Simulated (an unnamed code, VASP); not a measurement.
PtICl in VASP and in the unnamed code

```xyz
6
Lattice="5.0939 0.0000 0.0000 0.0000 5.0939 0.0000 0.0000 0.0000 5.5678" Properties=species:S:1:pos:R:3 pbc="T T T"
Pt    0.0000    2.5469    0.0150
Pt    2.5469    0.0000    5.5528
I     0.0000    2.5469    2.7961
I     2.5469    0.0000    2.7717
Cl    0.0000    0.0000    0.0000
Cl    2.5469    2.5469    0.0000
```

Change from the starting cell: species swapped into the PbClF type (P4/nmm, No. 129).

Alike in both runs: functional PBE; k mesh 3 × 3 × 2; occupations gaussian, width 0.15 eV; no spin polarisation.

The unnamed code relaxed the structure, and its values are those at the end. VASP's run is a single point on that final structure, the one shown.

|  | VASP | unnamed code |
| --- | --- | --- |
| version | VASP 6.6.1 | unnamed code |
| potentials or method | VASP PAW PBE potentials, release 64 (Pt, I, Cl) | scalar-relativistic, plane waves, PAW |
| plane-wave cutoff (eV) | 500 | 420 |
| valence electrons in the cell | 48 | 84 |

The unnamed code gave:

- gap on the k mesh at the Fermi level (eV): none
- pressure (GPa): 0.4
- rms of the force components (eV/Å): 0.007

Task: Estimate VASP's values.

Result: gap on the k mesh at the Fermi level (eV): none; pressure (GPa): 0.3; rms of the force components (eV/Å): 0.007.

A gap of «none» marks a metal or a gap that the smearing closes. VASP's potentials hold 48 valence electrons a cell and the unnamed code's 84, so a difference there can come from the potentials and not from the codes.

The k mesh is coarse, so the values compare programs but aren't converged. Neither program's run includes spin-orbit coupling.

How long it took:

|  | VASP | unnamed code |
| --- | --- | --- |
| wall time | not given | 99 s |
| run on | 1 core | 1 thread |
| processor | Intel Xeon (Emerald Rapids) | Intel Xeon at 2.7 GHz |
| launch command | `mpirun -np 1 vasp_std > vasp.out` | `dft run input.yaml --threads 1 --pin off --max-ram 2560MiB --backend cpu --events-out ev --progress --plain --runs-dir out` |

Each time is that of a single run on a shared host, so it is rough. The unnamed code's time covers its whole relaxation, of 16 steps. The unnamed code was a development build. These times show the scale of the cost.
